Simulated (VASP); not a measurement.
Wanted: the native input for a VASP 6.6.1 run.

```
Task                   : relaxation of cell and atoms
Functional             : PBE
Potentials or basis    : VASP PAW PBE potentials, release 64 (Si, Cl)
Cutoff                 : 500 eV
k mesh                 : 4 × 4 × 3
Occupations            : gaussian, width 0.2 eV
Spin                   : no spin polarisation
Dipole correction      : no
Further INCAR settings : ALGO = Normal; EDIFF = 1e-07; IBRION = 2; EDIFFG = -0.08; NSW = 36; ISIF = 3
```

The structure of Si3Cl2 lies in POSCAR:

```
Si3Cl2
1.0
    5.0323921300      0.0000000000      0.0000000000
   -2.5161960600      4.3581794200      0.0000000000
    0.0000000000      0.0000000000      5.5368350200
Si Cl
3 2
Direct
    0.8357305400      0.1642694600      0.7718876400
    0.8357305400      0.6714610900      0.7718876400
    0.3285389100      0.1642694600      0.7718876400
    0.3333333300      0.6666666700      0.9481796400
    0.0000000000      0.0000000000      0.5807035500
```

The cell was generated, and may not be a known phase.

One way to write it, as run:

INCAR

```
SYSTEM = Si3Cl2
PREC = Accurate
ENCUT = 500
EDIFF = 1E-7
ISMEAR = 0
SIGMA = 0.2
LREAL = .False.
LASPH = .True.
NELM = 120
ALGO = Normal
ISIF = 3
LWAVE = .False.
LCHARG = .False.
GGA = PE
IBRION = 2
NSW = 36
EDIFFG = -0.08
GGA_COMPAT = .False.
NELMIN = 4
```

KPOINTS

```
regular mesh
0
Gamma
  4 4 3
  0 0 0
```

Potentials or basis: VASP PAW PBE potentials, release 64 (Si, Cl).

Command:

```console
$ cat potpaw_PBE.64/Si/POTCAR potpaw_PBE.64/Cl/POTCAR > POTCAR
$ mpirun -np 1 vasp_std > vasp.out
```

Results of the run:

```yaml
Relaxed_volume: 25.47 Å³/atom
Relaxed_cell: a = 5.384 Å, b = 5.384 Å, c = 5.074 Å, α = 90.00°, β = 90.00°, γ = 120.00°
Space_group_after_relaxing_to_0.1_Å: P3m1 (No. 156)
Energy_gained_by_relaxing: 2049.8 meV/atom
Ionic_steps: 29
Pressure_after_relaxing: 0.3 GPa
Largest_force_after_relaxing: 0.078 eV/Å
Band_gap_on_the_k_mesh: zero (bands 13 and 14 overlap by 0.02 eV)
```

Caveat: the k points lie up to 0.41 Å⁻¹ apart in the final cell; the relaxation stopped at a loose force limit of 0.08 eV/Å, so its end isn't a converged minimum.

Wall time 7.7 min on 1 thread of Intel Xeon 8481C (shared host), peak memory 0.24 GiB.
